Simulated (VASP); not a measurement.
A run of VASP 6.6.1 is set up as follows.

INCAR

```
SYSTEM = Sn3PbS4
PREC = Accurate
ENCUT = 520
EDIFF = 1E-6
ISMEAR = 0
SIGMA = 0.1
LREAL = .FALSE.
LASPH = .TRUE.
NELM = 60
ALGO = Normal
ISIF = 2
LWAVE = .FALSE.
LCHARG = .FALSE.
GGA = PE
NBANDS = 50
```

File KPOINTS:

```
regular mesh
0
G
  4 4 4
  0 0 0
```

POSCAR

```
Sn3PbS4
1.0
    6.2252868000     -4.1416400000      0.0000000000
    6.2252868000      4.1416400000      0.0000000000
   -1.2320641000      0.0000000000      4.0163001000
Sn Pb S
3 1 4
Direct
    0.9897060000      0.4968690000      0.0608930000
    0.0041030000      0.0041030000      0.3908560000
    0.4968690000      0.9897060000      0.0608930000
    0.4954390000      0.4954390000      0.3932280000
    0.2716430000      0.7816110000      0.9313800000
    0.2241470000      0.2241470000      0.6141240000
    0.7253800000      0.7253800000      0.6148270000
    0.7816110000      0.2716430000      0.9313800000
```

Potentials or basis: VASP PAW PBE potentials, release 64 (Sn_d, Pb_d, S).

Command:

```console
$ cat potpaw_PBE.64/Sn_d/POTCAR potpaw_PBE.64/Pb_d/POTCAR potpaw_PBE.64/S/POTCAR > POTCAR
$ mpirun -np 1 vasp_std > vasp.out
```

(1) Predict the pressure.

(2) Estimate the band gap on the k mesh.

(3) Estimate the largest force.

Results:

(1) -0.1 GPa.

(2) 0.65 eV (least direct gap 0.98 eV).

(3) 0.013 eV/Å.

Caveat: spin-orbit coupling is left out, which moves the levels of the heavy elements.

Cost: the PBE single point behind this (8 atoms in its input) took 2.2 min on one MPI rank of Intel Xeon 6975P-C (Granite Rapids). The host was shared, so the time is rough.
